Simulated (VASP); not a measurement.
Li, 27 atoms in the cell. The cell holds a slab with vacuum, 27 atoms: a = 8.639 Å, b = 8.639 Å, c = 23.221 Å, α = 90.00°, β = 90.00°, γ = 109.47°. 

| Quantity | Value |
| --- | --- |
| Program | VASP 6.6.1 |
| Task | single point |
| Functional | PBE |
| Dispersion | D3(BJ) |
| Potentials or basis | VASP PAW PBE potentials, release 64 (Li_sv) |
| Cutoff | 520 eV |
| k mesh | 3 × 3 × 1 |
| Occupations | gaussian, width 0.1 eV |
| Spin | no spin polarisation |
| Dipole correction | yes |
| Further INCAR settings | LREAL = Auto; ALGO = Normal; EDIFF = 1e-07; NBANDS = 60 |

Potentials or basis: VASP PAW PBE potentials, release 64 (Li_sv).

Launch:

```console
$ cat potpaw_PBE.64/Li_sv/POTCAR > POTCAR
$ mpirun -np 1 vasp_std > vasp.out
```

Hardware: 1 thread of AMD EPYC 7R13 Processor (Zen 3), with other jobs on the host.

Estimate the wall time of this run.

It took 34 min on 1 thread of AMD EPYC 7R13 Processor (Zen 3), on a shared host, peak memory 1.3 GiB. Counts: scf iterations 28, k points 5.
